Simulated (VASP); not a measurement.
A run of VASP 6.6.1 is set up as follows.

File INCAR:

```
SYSTEM = NiO
PREC = Accurate
ENCUT = 700
EDIFF = 1E-6
ISMEAR = -1
SIGMA = 0.03
LREAL = .False.
LASPH = .True.
NELM = 200
ALGO = Normal
ISIF = 2
LWAVE = .False.
LCHARG = .False.
ISPIN = 2
MAGMOM = 0 0 2 -2
LORBIT = 11
LMAXMIX = 4
LDAU = .True.
LDAUTYPE = 2
LDAUL = -1 2
LDAUU = 0 6.6
LDAUJ = 0 0
LDAUPRINT = 1
GGA = PE
NBANDS = 36
GGA_COMPAT = .False.
```

The input KPOINTS:

```
Automatic mesh
0
Gamma
  8 8 8
  0 0 0
```

The input POSCAR:

```
NiO
1.0
    4.1771000000      2.0885500000      2.0885500000
    2.0885500000      4.1771000000      2.0885500000
    2.0885500000      2.0885500000      4.1771000000
O Ni
2 2
Direct
    0.2500000000      0.2500000000      0.2500000000
    0.7500000000      0.7500000000      0.7500000000
    0.0000000000      0.0000000000      0.0000000000
    0.5000000000      0.5000000000      0.5000000000
```

Potentials or basis: VASP PAW PBE potentials, release 64 (O, Ni_sv_GW).

Command:

```bash
$ cat potpaw_PBE.64/O/POTCAR potpaw_PBE.64/Ni_sv_GW/POTCAR > POTCAR
$ mpirun -np 1 vasp_std > vasp.out
```

Problem. What does it give for the net moment?

Solution. 0.00 μB per cell.

Problem. What does it give for the site moments?

Solution. O +0.00; Ni +1.74, -1.74 μB.

Eigenvalues of the final occupation matrices:
```
    site  spin  trace               eigenvalues
site 3 d     1   4.75  0.94 0.94 0.94 0.97 0.97
site 3 d     2   3.00  0.10 0.10 0.93 0.93 0.93
site 4 d     1   3.00  0.10 0.10 0.93 0.93 0.93
site 4 d     2   4.75  0.94 0.94 0.94 0.97 0.97
```

 The state reached can hang on the start; a lower one may exist.

The PBE+U single point behind this (4 atoms in its input) needed 14 min (wall time) on one MPI rank of Intel Xeon Platinum 8259CL (Skylake/Cascade Lake). The host was shared with other jobs, which can slow a run.
